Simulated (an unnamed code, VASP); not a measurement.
# Two plane-wave programs on Zn5O

```xyz
6
Lattice="5.0640 0.0000 0.0000 -2.5320 4.3855 0.0000 0.0000 0.0000 6.0215" Properties=species:S:1:pos:R:3 pbc="T T T"
Zn    0.0000    0.0000    4.2334
Zn    2.5320    0.0000    3.0108
Zn   -1.2660    2.1928    3.0108
Zn    1.2660    2.1928    3.0108
Zn    0.0000    0.0000    1.7881
O     0.0000    0.0000    0.0000
```

Alike in both runs: functional PBE; k mesh 12 × 12 × 6; occupations gaussian, width 0.1 eV; no spin polarisation.

The unnamed code relaxed the structure, and its values are those at the end. VASP's run is a single point on that final structure, the one shown.

```csv
,VASP,unnamed code
version,VASP 6.6.1,unnamed code
potentials or method,"VASP PAW PBE potentials, release 64 (Zn, O)","scalar-relativistic, plane waves, PAW"
plane-wave cutoff (eV),520,420
valence electrons in the cell,66,66
```

|  | VASP | unnamed code | unnamed code less VASP |
| --- | --- | --- | --- |
| gap on the k mesh at the Fermi level (eV) | none | none | - |
| pressure (GPa) | 0.4 | 0.0 | -0.36 |
| rms of the force components (eV/Å) | 0.040 | 0.001 | -0.0398 |

A gap of «none» marks a metal or a gap that the smearing closes. The functional is the same, so the differences come from potentials, cutoffs and numerics.

Time and hardware:

- unnamed code: 7.0 min of wall time on 1 thread of an Intel Xeon at 2.5 GHz (Skylake/Cascade Lake), started by `dft run input.yaml --threads 1 --pin off --max-ram 2560MiB --backend cpu --events-out ev --progress --plain --runs-dir out`.

Each time is that of a single run on a host shared with other jobs, which can slow it. The unnamed code's time covers its whole relaxation, of 7 steps. The unnamed code was a development build.
